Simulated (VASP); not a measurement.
Here is a VASP 6.6.1 calculation.

INCAR

```
SYSTEM = TaN
ALGO = Normal
EDIFF = 1E-7
ENCUT = 520
GGA = PE
ISIF = 2
ISMEAR = 0
LASPH = .True.
LCHARG = .True.
LELF = .True.
LREAL = .False.
LVHAR = .True.
LWAVE = .False.
NBANDS = 24
NELM = 100
PREC = Accurate
SIGMA = 0.15
```

The input KPOINTS:

```
k-points
0
Gamma
  15 15 8
  0 0 0
```

Contents of POSCAR:

```
TaN
1.0
    2.9168996769      0.0000000000      0.0000000000
   -1.4584498385      2.5261092205      0.0000000000
    0.0000000000      0.0000000000      5.9142266377
Ta N
2 2
Direct
   -0.0712177483     -0.0395865702      0.0000000000
    0.0712177483      0.0395865702      0.5000000000
    0.3333333333      0.6666666667      0.2500000000
    0.6666666667      0.3333333333      0.7500000000
```

Potentials or basis: VASP PAW PBE potentials, release 64 (Ta_pv, N).

Command:

```bash
$ cat potpaw_PBE.64/Ta_pv/POTCAR potpaw_PBE.64/N/POTCAR > POTCAR
$ mpirun -np 1 vasp_std > vasp.out
```

(1) What does it give for the largest force?

(2) What does it give for the pressure?

Results:

(1) 2.252 eV/Å.

(2) 5.6 GPa.

Caveat: the cell differs from its parent crystal (atoms displaced along several vibrational modes); the cell stands under pressure; forces of over 1 eV/Å act on the atoms, so gaps and moduli don't describe the material at rest.

Timing: the PBE single point behind this (4 atoms in its input) took 5.4 min (wall time) on one MPI rank of AMD EPYC 9R45 (Zen 5). The host was shared with other jobs, which can slow a run.
